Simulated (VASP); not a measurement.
NbAl2N3, 6 atoms in the cell. The structure is orthorhombic, space group Immm (No. 71). The conventional cell has a = 2.894 Å, b = 4.248 Å, c = 9.225 Å, α = 90.00°, β = 90.00°, γ = 90.00°. Al (site symmetry mm2) has 6 N at 1.96 to 2.13 Å within 2.6 Å. Within 3.1 Å of Nb (site symmetry mmm) lie 6 N at 2.12 to 2.25 Å and 2 Nb at 2.89 Å and 10 Al at 3.01 to 3.04 Å. Within 2.6 Å of N (site symmetry mm2) lie 4 Al at 1.96 to 2.13 Å and 2 Nb at 2.25 Å. N (site symmetry mmm) has 2 Nb at 2.12 Å and 4 Al at 2.13 Å and 4 N at 2.89 to 2.90 Å within 2.9 Å. 

- Program: VASP 6.6.1
- Task: single point
- Functional: PBE
- Potentials or basis: VASP PAW PBE potentials, release 64 (Al, Nb_sv, N)
- Cutoff: 600 eV
- k mesh: 5 × 5 × 5
- Occupations: gaussian, width 0.15 eV
- Spin: no spin polarisation
- Dipole correction: no
- Further INCAR settings: ALGO = Normal; EDIFF = 1e-06; NBANDS = 26

Potentials or basis: VASP PAW PBE potentials, release 64 (Al, Nb_sv, N).

The run is started by

```sh
$ cat potpaw_PBE.64/Al/POTCAR potpaw_PBE.64/Nb_sv/POTCAR potpaw_PBE.64/N/POTCAR > POTCAR
$ mpirun -np 1 vasp_std > vasp.out
```

Hardware: 1 thread of Intel Xeon 8481C, with other jobs on the host.

**Question.** Estimate the wall time of this run.

**Answer.** Wall time 89 s on 1 thread of Intel Xeon 8481C (shared host), peak memory 0.28 GiB. Counts: scf iterations 14, k points 27.
